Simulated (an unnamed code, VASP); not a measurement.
**One calculation of BeTe, two programs**

INCAR

```
PREC = Accurate
ENCUT = 600
EDIFF = 1E-6
ISMEAR = 0
SIGMA = 0.01
LREAL = F
LASPH = T
NELM = 120
ALGO = Normal
ISIF = 2
LWAVE = F
LCHARG = F
GGA = PE
NBANDS = 11
GGA_COMPAT = F
```

File KPOINTS:

```
regular mesh
0
Gamma
  4 4 4
```

Contents of POSCAR:

```
BeTe
1.0
    0.0000000000      2.7700000000      2.7700000000
    2.7700000000      0.0000000000      2.7700000000
    2.7700000000      2.7700000000      0.0000000000
Be Te
1 1
Direct
    0.0000000000      0.0000000000      0.0300000000
    0.2500000000      0.2500000000      0.2500000000
```

Input for the unnamed code:

```yaml
crystal:
  lattice:
    - [0.0, 2.77, 2.77]
    - [2.77, 0.0, 2.77]
    - [2.77, 2.77, 0.0]
  atoms:
    - { symbol: Be, position: [0.0, 0.0, 0.03] }
    - { symbol: Te, position: [0.25, 0.25, 0.25] }
kpoints:
  mp_grid:
    grid: [4, 4, 4]
hamiltonian:
  xc: pbe
  pseudopotentials:
    kind: paw
scf:
  convergence:
    dr2_threshold: 1.0e-08
  occupations:
    method: fixed
output:
  forces: true
```

Alike in both runs: task single point; functional PBE; k mesh 4 × 4 × 4; no spin polarisation.

```csv
,VASP,unnamed code
version,VASP 6.6.1,unnamed code
potentials or method,"VASP PAW PBE potentials, release 64 (Be, Te)","plane waves, PAW"
plane-wave cutoff (eV),600,420
occupations,"gaussian, width 0.01 eV",fixed
valence electrons in the cell,8,18
```

|  | VASP | unnamed code | unnamed code less VASP |
| --- | --- | --- | --- |
| rms of the force components (eV/Å) | 0.540 | 0.534 | -0.0064 |

Atom by atom the forces differ by 0.006 eV/Å (rms over components). VASP's potentials hold 8 valence electrons a cell and the unnamed code's 18, so a difference there can come from the potentials and not from the codes.

The k mesh is coarse, so the values compare programs but aren't converged. Neither program's run includes spin-orbit coupling.
